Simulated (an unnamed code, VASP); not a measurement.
**Ti5Si10H in VASP and in the unnamed code**

File INCAR:

```
PREC = Accurate
ENCUT = 400
EDIFF = 1E-6
ISMEAR = -5
SIGMA = 0.1
LREAL = False
LASPH = True
NELM = 120
ALGO = Normal
ISIF = 2
LWAVE = False
LCHARG = True
LDIPOL = True
IDIPOL = 3
DIPOL = 0.5 0.5 0.478
GGA = PE
IVDW = 12
LELF = True
LVHAR = True
LVACPOTAV = True
NBANDS = 64
GGA_COMPAT = False
NELMDL = -8
```

KPOINTS

```
Automatic mesh
0
Gamma
  7 7 1
```

The input POSCAR:

```
Ti5Si10H
1.0
    4.7035829134      0.0000000000      0.0000000000
   -2.3206826702      4.0912252649      0.0000000000
    0.0000000000      0.0000000000     27.4614611160
Ti Si H
5 10 1
Direct
    0.5000000000      0.0000000000      0.3095246813
    0.0000000000      0.0000000000      0.3865550065
    0.0000000000      0.5000000000      0.4643997358
    0.5000000000      0.5000000000      0.5423030220
    0.5000000000      0.0000000000      0.6226331078
    0.1634549967      0.3365450033      0.3095246813
    0.8365450033      0.6634549967      0.3095246813
    0.3365450033      0.6634549967      0.3865550065
    0.6634549967      0.3365450033      0.3865550065
    0.6622048125      0.8379868138      0.4643612827
    0.3377951875      0.1620131862      0.4643612827
    0.8307390125      0.1631124358      0.5417911764
    0.1692609875      0.8368875642      0.5417911764
    0.1389111525      0.3243247953      0.6186980712
    0.8610888475      0.6756752047      0.6186980712
    0.5000000000      0.0000000000      0.6861533251
```

Input for the unnamed code:

```yaml
crystal:
  lattice:
    - [4.7035829134, 0.0, 0.0]
    - [-2.3206826702, 4.0912252649, 0.0]
    - [0.0, 0.0, 27.461461116]
  atoms:
    - { symbol: Ti, position: [0.5, 0.0, 0.3095246813] }
    - { symbol: Si, position: [0.1634549967, 0.3365450033, 0.3095246813] }
    - { symbol: Si, position: [0.8365450033, 0.6634549967, 0.3095246813] }
    - { symbol: Ti, position: [0.0, 0.0, 0.3865550065] }
    - { symbol: Si, position: [0.3365450033, 0.6634549967, 0.3865550065] }
    - { symbol: Si, position: [0.6634549967, 0.3365450033, 0.3865550065] }
    - { symbol: Ti, position: [0.0, 0.5, 0.4643997358] }
    - { symbol: Si, position: [0.6622048125, 0.8379868138, 0.4643612827] }
    - { symbol: Si, position: [0.3377951875, 0.1620131862, 0.4643612827] }
    - { symbol: Ti, position: [0.5, 0.5, 0.542303022] }
    - { symbol: Si, position: [0.8307390125, 0.1631124358, 0.5417911764] }
    - { symbol: Si, position: [0.1692609875, 0.8368875642, 0.5417911764] }
    - { symbol: Ti, position: [0.5, 0.0, 0.6226331078] }
    - { symbol: Si, position: [0.1389111525, 0.3243247953, 0.6186980712] }
    - { symbol: Si, position: [0.8610888475, 0.6756752047, 0.6186980712] }
    - { symbol: H, position: [0.5, 0.0, 0.6861533251] }
basis:
  ecutwfc: 420
kpoints:
  mp_grid: { grid: [7, 7, 1] }
hamiltonian:
  xc: pbe
  dispersion: d3bj
scf:
  occupations: { method: tetrahedron }
  convergence: { dr2_threshold: 1.0e-06 }
  mixing: { algorithm: broyden, beta: 0.1 }
output:
  forces: true
  eigenvalues: true
efield:
  axis: 3
  dipole_correction: true
  ramp_width: 0.04
```

Alike in both runs: task single point; functional PBE; dispersion D3(BJ); k mesh 7 × 7 × 1; occupations tetrahedron; no spin polarisation.

|  | VASP | unnamed code |
| --- | --- | --- |
| version | VASP 6.6.1 | unnamed code |
| potentials or method | VASP PAW PBE potentials, release 64 (Ti_sv, Si, H) | scalar-relativistic, plane waves, PAW |
| plane-wave cutoff (eV) | 400 | 420 |
| valence electrons in the cell | 101 | 101 |

The unnamed code gave:

```
gap on the k mesh at the Fermi level (eV) : none
rms of the force components (eV/Å)        : 0.099
```

Which values does VASP return?

gap on the k mesh at the Fermi level (eV): none; rms of the force components (eV/Å): 0.101.

A gap of «none» marks a metal or a gap that the smearing closes. The unnamed code's warnings: band table not solved further, force scf threshold loose, tetrahedron derivatives may miss energy slope.

Cost of the runs:

|  | VASP | unnamed code |
| --- | --- | --- |
| wall time | not given | 38 s |
| run on | 1 core | 2 threads |
| processor | virtual AMD Turin | Intel Xeon Platinum 8559C (Emerald Rapids) |
| launch command | `mpirun -np 1 vasp_std > vasp.out` | `dft run input.yaml --threads 2 --pin off --max-ram 5120MiB --backend cpu --events-out ev --progress --plain --runs-dir out` |

Each time is that of a single run on a shared host, so it is rough. A run may also have computed things that aren't shown. The unnamed code was a development build. These times show the scale of the cost.
